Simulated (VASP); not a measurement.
Runs of VASP 6.6.1 on MnS. The structure is that of space group Fm-3m (No. 225), or close to it. The cells are those of the table. 

| task | cell | k mesh | gap on the mesh (eV) | pressure (GPa) | relaxed volume (Å³/atom) |
| --- | --- | --- | --- | --- | --- |
| relaxation of cell and atoms | relaxed from a = 3.317 Å, angles 60.0°, 2 atoms | 16 × 16 × 16 | none | 0.0 | (a) |
| relaxation of cell and atoms | relaxed from a = 3.683 Å, angles 60.0°, 2 atoms | 6 × 6 × 6 | none | -0.1 | 12.94 |
| single point | a = 3.319 Å, angles 60.0°, 2 atoms | 16 × 16 × 16 | none | -0.1 | - |
| single point | a = 3.317 Å, angles 60.0°, 2 atoms | 6 × 6 × 6 | none | 0.1 | - |

Alike in all rows: level PBE; potentials or basis VASP PAW PBE potentials, release 64 (Mn_pv, S); no spin polarisation; smearing gaussian 0.1 eV.

Problem. Estimate the missing entries.

Solution. (a) 12.93.

Caveats: some runs use coarse meshes; an odd number of electrons without spin polarisation forces a metal; a magnetic or distorted state may lie lower; the run has no spin polarisation; semilocal functionals often make such compounds metallic where correlation or magnetic order opens a gap, which also shifts bond lengths; the volume moved by over 15 % at a fixed basis, so the end points are rough (at least some runs).

A gap of «none» marks levels without a gap at the run's occupations.

Wall-clock times with 2 atoms in the input: PBE single point (2 runs), 3.8 to 62 s each; PBE cell relaxation (2 runs), 28 to 54 s each. They ran on one MPI rank of Intel Xeon 8481C. Launch command: `mpirun -np 1 vasp_std > vasp.out`. Each time covers all that its run computed. The hosts were shared with other jobs.
